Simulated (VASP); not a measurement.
# MoSe2 in VASP: further runs

The runs below take MoSe2 through single point, with PBE+D3(BJ).

All numbers are computed with VASP 6.6.1; they aren't measurements. Logs are shortened: lines on timing, memory, paths and dates and some standing lists are left out, and cuts for length are marked.

**1. The cell of the first run**

The cell holds a slab with vacuum, 3 atoms: a = 3.151 Å, b = 3.151 Å, c = 32.683 Å, α = 90.00°, β = 90.00°, γ = 120.00°.

**2. Single point, PBE+D3(BJ)**

INCAR

```
PREC = Accurate ; ENCUT = 400
EDIFF = 1E-6 ; ISMEAR = 0
SIGMA = 0.02 ; LREAL = False
LASPH = True ; NELM = 120
ALGO = Normal ; ISIF = 2
LWAVE = False ; LCHARG = True
LDIPOL = True ; IDIPOL = 3
DIPOL = 0.5 0.5 0.500 ; GGA = PE
IVDW = 12 ; LELF = True
LVHAR = True ; LVACPOTAV = True
NBANDS = 20 ; GGA_COMPAT = False
NELMDL = -8
```

KPOINTS

```
regular mesh
0
Gamma
  9 9 1
```

POSCAR

```
MoSe2
1.0
    3.1510000000      0.0000000000      0.0000000000
   -1.5755000000      2.7288460473      0.0000000000
    0.0000000000      0.0000000000     32.6832869434
Se Mo
2 1
Direct
    0.3333333333      0.6666666667      0.4514010548
    0.3333333333      0.6666666667      0.5485761035
    0.0000000000      0.0000000000      0.4999876968
```

Potentials or basis: VASP PAW PBE potentials, release 64 (Se, Mo_sv).

Started as:

```sh
cat potpaw_PBE.64/Se/POTCAR potpaw_PBE.64/Mo_sv/POTCAR > POTCAR
mpirun -np 1 vasp_std > vasp.out
```

OUTCAR:

```text
PREC = Accurate
   ENCUT = 400
   EDIFF = 1E-6
   ISMEAR = 0
   LREAL = False
   LASPH = True
   NELM = 120
   ISIF = 2
   GGA = PE
   IVDW = 12
   NELMDL = -8
 IVDW          = 12

 ion  position               nearest neighbor table
   1  0.333  0.667  0.451-   3 2.41   3 2.41   3 2.41
   2  0.333  0.667  0.549-   3 2.41   3 2.41   3 2.41
   3  0.000  0.000  0.500-   1 2.41   1 2.41   1 2.41   2 2.41   2 2.41   2 2.41

  LATTYP: Found a hexagonal cell.
 ALAT       =     3.1510000000
 C/A-ratio  =    10.3723538380

  Lattice vectors:

 A1 = (   3.1510000000,   0.0000000000,   0.0000000000)
 A2 = (  -1.5755000000,   2.7288460473,   0.0000000000)
 A3 = (   0.0000000000,   0.0000000000,  32.6832869434)

Analysis of symmetry for initial positions (statically):
=====================================================================
 Subroutine PRICEL returns:
 Original cell was already a primitive cell.

 Routine SETGRP: Setting up the symmetry group for a
 hexagonal supercell.

 Subroutine GETGRP returns: Found 12 space group operations
 (whereof  6 operations were pure point group operations)
 out of a pool of 24 trial point group operations.

The static configuration has the point symmetry C_3v.
 The point group associated with its full space group is D_3h.

Analysis of symmetry for dynamics (positions and initial velocities):
=====================================================================
 Subroutine PRICEL returns:
 Original cell was already a primitive cell.

 Routine SETGRP: Setting up the symmetry group for a
 hexagonal supercell.

 Subroutine GETGRP returns: Found 12 space group operations
 (whereof  6 operations were pure point group operations)
 out of a pool of 24 trial point group operations.

The dynamic configuration has the point symmetry C_3v.
 The point group associated with its full space group is D_3h.

 Subroutine INISYM returns: Found 12 space group operations
 (whereof  6 operations are pure point group operations),
 and found     1 'primitive' translations

----------------------------------------------------------------------------------------

                                     Primitive cell

  volume of cell :     281.0303

  direct lattice vectors                    reciprocal lattice vectors
     3.151000000  0.000000000  0.000000000     0.317359568  0.183227632  0.000000000
    -1.575500000  2.728846047  0.000000000     0.000000000  0.366455264  0.000000000
     0.000000000  0.000000000 32.683286943     0.000000000  0.000000000  0.030596678

  length of vectors
     3.151000000  3.151000000 32.683286943     0.366455264  0.366455264  0.030596678

  position of ions in fractional coordinates (direct lattice)
     0.333333333  0.666666667  0.451401055
     0.333333333  0.666666667  0.548576103
     0.000000000  0.000000000  0.499987697

  ion indices of the primitive-cell ions
   primitive index   ion index
                 1           1
                 2           2
                 3           3

----------------------------------------------------------------------------------------

 KPOINTS: regular mesh

Automatic generation of k-mesh.
 Grid dimensions read from file:
 generate k-points for:    9    9    1

 Generating k-lattice:

  Cartesian coordinates                     Fractional coordinates (reciprocal lattice)
     0.035262174  0.020358626  0.000000000     0.111111111  0.000000000  0.000000000
     0.000000000  0.040717252  0.000000000     0.000000000  0.111111111  0.000000000
     0.000000000  0.000000000  0.030596678     0.000000000  0.000000000  1.000000000

  Length of vectors
     0.040717252  0.040717252  0.030596678

  Shift w.r.t. Gamma in fractional coordinates (k-lattice)
     0.000000000  0.000000000  0.000000000

 Subroutine IBZKPT returns following result:
 ===========================================

 Found     12 irreducible k-points:

 Following reciprocal coordinates:
            Coordinates               Weight
  0.000000  0.000000  0.000000      1.000000
  0.111111  0.000000  0.000000      6.000000
  0.222222  0.000000  0.000000      6.000000
  0.333333  0.000000  0.000000      6.000000
  0.444444  0.000000  0.000000      6.000000
  0.111111  0.111111  0.000000      6.000000
  0.222222  0.111111  0.000000     12.000000
  0.333333  0.111111  0.000000     12.000000
  0.444444  0.111111  0.000000      6.000000
  0.222222  0.222222  0.000000      6.000000
  0.333333  0.222222  0.000000     12.000000
  0.333333  0.333333  0.000000      2.000000
   k-points           NKPTS =     12   k-points in BZ     NKDIM =     12   number of bands    NBANDS=     20
   number of dos      NEDOS =    301   number of ions     NIONS =      3
   total plane-waves  NPLWV = 124416
   dimension x,y,z NGX =    24 NGY =   24 NGZ =  216
   dimension x,y,z NGXF=    48 NGYF=   48 NGZF=  432
   ions per type =               2   1
   NGX,Y,Z   is equivalent  to a cutoff of  12.66, 12.66, 10.99 a.u.
   NGXF,Y,Z  is equivalent  to a cutoff of  25.32, 25.32, 21.97 a.u.
 SYSTEM =  unknown system
   PREC   = accura    normal or accurate (medium, high low for compatibility)
   ISTART =      0    job   : 0-new  1-cont  2-samecut
   ICHARG =      2    charge: 1-file 2-atom 10-const
   ISPIN  =      1    spin polarized calculation?
   LNONCOLLINEAR =      F non collinear calculations
   LSORBIT =      F    spin-orbit coupling
   LASPH  =      T    aspherical Exc in radial PAW
   ENCUT  =  400.0 eV  29.40 Ry    5.42 a.u.   5.14  5.14 53.30*2*pi/ulx,y,z
   NELM   =    120;   NELMIN=  2; NELMDL= -8     # of ELM steps
   EDIFF  = 0.1E-05   stopping-criterion for ELM
   LREAL  =      F    real-space projection
   EDIFFG = 0.1E-04   stopping-criterion for IOM
   NSW    =      0    number of steps for IOM
   IBRION =     -1    ionic relax: 0-MD 1-quasi-New 2-CG
   NFREE  =      0    steps in history (QN), initial steepest desc. (CG)
   ISIF   =      2    stress and relaxation
   ISYM   =      2    0-nonsym 1-usesym 2-fastsym
   POTIM  = 0.5000    time-step for ionic-motion
   TEBEG  =    0.0;   TEEND  =   0.0 temperature during run
   PSTRESS=    0.0 pullay stress
   NELECT =      26.0000    total number of electrons
   NUPDOWN=      -1.0000    fix difference up-down
   EMIN   =  10.00;   EMAX   =-10.00  energy-range for DOS
   EFERMI =   0.00;   METHOD = LEGACY
   ISMEAR =     0;   SIGMA  =   0.02  broadening in eV -4-tet -1-fermi 0-gaus
   EFERMI_NEDOS =   21; number of points for ismear=-14 and -15
   IALGO  =     38    algorithm
   IMIX   =      4    mixing-type and parameters
     AMIX     =   0.40;   BMIX     =  1.00
     AMIX_MAG =   1.60;   BMIX_MAG =  1.00
  volume/ion in A,a.u.               =      93.68       632.16
  Fermi-wavevector in a.u.,A,eV,Ry     =   0.740426  1.399202  7.459127  0.548230
  Thomas-Fermi vector in A             =   1.834825
   LORBIT       =      0    0 simple, 1 ext, 2 COOP (PROOUT), +10 PAW based schemes
   GGA     = PE    functional components
   LHFCALC =     F    Hartree Fock is set to
   AEXX    =    0.0000 exact exchange contribution
   IVDW    =    12    specifies the selected vdW correction
   LEPSILON=     F    determine dielectric tensor
   LRPA    =     F    only Hartree local field effects (RPA)
 non-spin polarized calculation
 Gauss-broadening in eV      SIGMA  =   0.02
  energy-cutoff  :      400.00
  volume of cell :      281.03
 maximum number of plane-waves:      5143
 NGX is ok and might be reduce to    24
   NGX = 11   NGY = 11   NGZ =107

 dipolmoment           0.000000      0.000000      0.000000 electrons x Angstroem

 number of electron      26.0000000 magnetization

 dipolmoment           0.000000      0.000000     -0.000408 electrons x Angstroem

 Free energy of the ion-electron system (eV)
  ---------------------------------------------------
  ext. energy  EPLUGINS =         0.00000000
  ---------------------------------------------------
  free energy    TOTEN  =       -19.34714866 eV

  energy without entropy =      -19.34714866  energy(sigma->0) =      -19.34714866

 E-fermi :  -2.8565     XC(G=0):  -2.5191

 val. band max:       -2.9417159615   @ k =   0.3333   0.3333   0.0000
 cond. band min:      -1.1185207232   @ k =   0.3333   0.3333   0.0000
 fundamental gap:      1.8231952383
 Fermi energy:        -2.8565461485

 k-point     1 :       0.0000    0.0000    0.0000
  band No.  band energies     occupation
      1     -63.4894      2.00000
      2     -37.8075      2.00000
      3     -37.4671      2.00000
      4     -37.4671      2.00000
      5     -17.9130      2.00000
      6     -16.5447      2.00000
[... 12 lines left out ...]
     19       2.0409      0.00000
     20       2.4694      0.00000

 k-point     2 :       0.1111    0.0000    0.0000
  band No.  band energies     occupation
      1     -63.4840      2.00000
      2     -37.7954      2.00000
      3     -37.5206      2.00000
      4     -37.4789      2.00000
      5     -17.7027      2.00000
      6     -16.4457      2.00000
[... 12 lines left out ...]
     19       2.3004      0.00000
     20       2.7240      0.00000

 k-point     3 :       0.2222    0.0000    0.0000
  band No.  band energies     occupation
      1     -63.4703      2.00000
      2     -37.7648      2.00000
      3     -37.6551      2.00000
      4     -37.5089      2.00000
      5     -17.1230      2.00000
      6     -16.1736      2.00000
[... 12 lines left out ...]
     19       3.0355      0.00000
     20       3.4657      0.00000

 k-point     4 :       0.3333    0.0000    0.0000
  band No.  band energies     occupation
      1     -63.4546      2.00000
      2     -37.8044      2.00000
      3     -37.7296      2.00000
      4     -37.5428      2.00000
      5     -16.3412      2.00000
      6     -15.8149      2.00000
[... 153 lines left out ...]
 k-point    11 :       0.3333    0.2222    0.0000
  band No.  band energies     occupation
      1     -63.4399      2.00000
      2     -37.8476      2.00000
      3     -37.6965      2.00000
      4     -37.6723      2.00000
      5     -15.4457      2.00000
      6     -15.3800      2.00000
[... 12 lines left out ...]
     19       5.4961      0.00000
     20       5.8114      0.00000

 k-point    12 :       0.3333    0.3333    0.0000
  band No.  band energies     occupation
      1     -63.4371      2.00000
      2     -37.8077      2.00000
      3     -37.7446      2.00000
      4     -37.6904      2.00000
      5     -15.2804      2.00000
      6     -15.2646      2.00000
[... 12 lines left out ...]
     19       4.3622      0.00000
     20       6.3977      0.00000

------------------------ aborting loop because EDIFF is reached ----------------------------------------

 Edisp (eV)   -1.15494

 E8    (eV) :    -0.5313

  FORCE on cell =-STRESS in cart. coord.  units (eV):
  Direction    XX          YY          ZZ          XY          YZ          ZX
  --------------------------------------------------------------------------------------
  -------------------------------------------------------------------------------------
  Total       7.10677     7.10677     8.83110     0.00000     0.00000     0.00000
  in kB      40.51628    40.51628    50.34686     0.00000     0.00000     0.00000
  external pressure =       43.79 kB  Pullay stress =        0.00 kB

 VOLUME and BASIS-vectors are now :
 -----------------------------------------------------------------------------
  energy-cutoff  :      400.00
  volume of cell :      281.03
      direct lattice vectors                 reciprocal lattice vectors
     3.151000000  0.000000000  0.000000000     0.317359568  0.183227632  0.000000000
    -1.575500000  2.728846047  0.000000000     0.000000000  0.366455264  0.000000000
     0.000000000  0.000000000 32.683286943     0.000000000  0.000000000  0.030596678

 POSITION                                       TOTAL-FORCE (eV/Angst)
 -----------------------------------------------------------------------------------
     -0.00000      1.81923     14.75327        -0.000000     -0.000000     -2.820481
     -0.00000      1.81923     17.92927         0.000000     -0.000000      2.820481
      0.00000      0.00000     16.34124        -0.000000      0.000000     -0.000000
 -----------------------------------------------------------------------------------
    total drift:                                0.000000     -0.000000     -0.049125

  FREE ENERGIE OF THE ION-ELECTRON SYSTEM (eV)
  ---------------------------------------------------
  free  energy   TOTEN  =       -20.5020923200 eV

  energy  without entropy=      -20.5020923200  energy(sigma->0) =      -20.50209232

 vacuum level on the upper side and lower side of the slab         2.434         2.443
```

Wall time 2.1 min (1 thread of Intel Xeon 8259CL, shared host); peak memory 0.35 GiB.

Results:

```yaml
Free_energy: -20.5021 eV
Largest_force: 2.820 eV/Å
Band_gap_on_the_k_mesh: 1.82 eV
Dispersion_energy_per_atom: -0.385 eV
```

Forces in eV/Å, atoms in the order of the input:
```
Se   0.000  0.000 -2.820
Se   0.000  0.000  2.820
Mo   0.000  0.000  0.000
```

(Continued in part 2 of 2.)
